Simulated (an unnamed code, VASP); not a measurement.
**One calculation of Nb2C3, two programs**

```
CELL_PARAMETERS angstrom
1.60072 0.92418 8.10933
-1.60072 0.92418 8.10933
0.00000 -1.84835 8.10933
ATOMIC_POSITIONS crystal
Nb 0.38810 0.38810 0.38810
Nb 0.61190 0.61190 0.61190
C 0.00000 0.00000 0.00000
C 0.23598 0.23598 0.23598
C 0.76402 0.76402 0.76402
```

Alike in both runs: functional PBE; k mesh 12 × 12 × 12; occupations gaussian, width 0.1 eV; no spin polarisation.

The unnamed code relaxed the structure, and its values are those at the end. VASP's run is a single point on that final structure, the one shown.

|  | VASP | unnamed code |
| --- | --- | --- |
| version | VASP 6.6.1 | unnamed code |
| potentials or method | VASP PAW PBE potentials, release 64 (Nb_sv, C) | scalar-relativistic, plane waves, PAW |
| plane-wave cutoff (eV) | 600 | 420 |
| valence electrons in the cell | 38 | 38 |

VASP gave:

- gap on the k mesh at the Fermi level (eV): none
- pressure (GPa): -0.3
- rms of the force components (eV/Å): 0.006

Problem. Estimate the unnamed code's values.

Solution. gap on the k mesh at the Fermi level (eV): none; pressure (GPa): 0.0; rms of the force components (eV/Å): 0.000.

A gap of «none» marks a metal or a gap that the smearing closes. The functional is the same, so the differences come from potentials, cutoffs and numerics.

Time and hardware:

- unnamed code: 79 s of wall time on 1 thread of an Intel Xeon 6975P-C (Granite Rapids), started by `dft run input.yaml --threads 1 --pin off --max-ram 2560MiB --backend cpu --events-out ev --progress --plain --runs-dir out`.

Each run was timed once on a shared host, so it is rough. The unnamed code's time covers its whole relaxation, of 9 steps. The unnamed code was a development build.
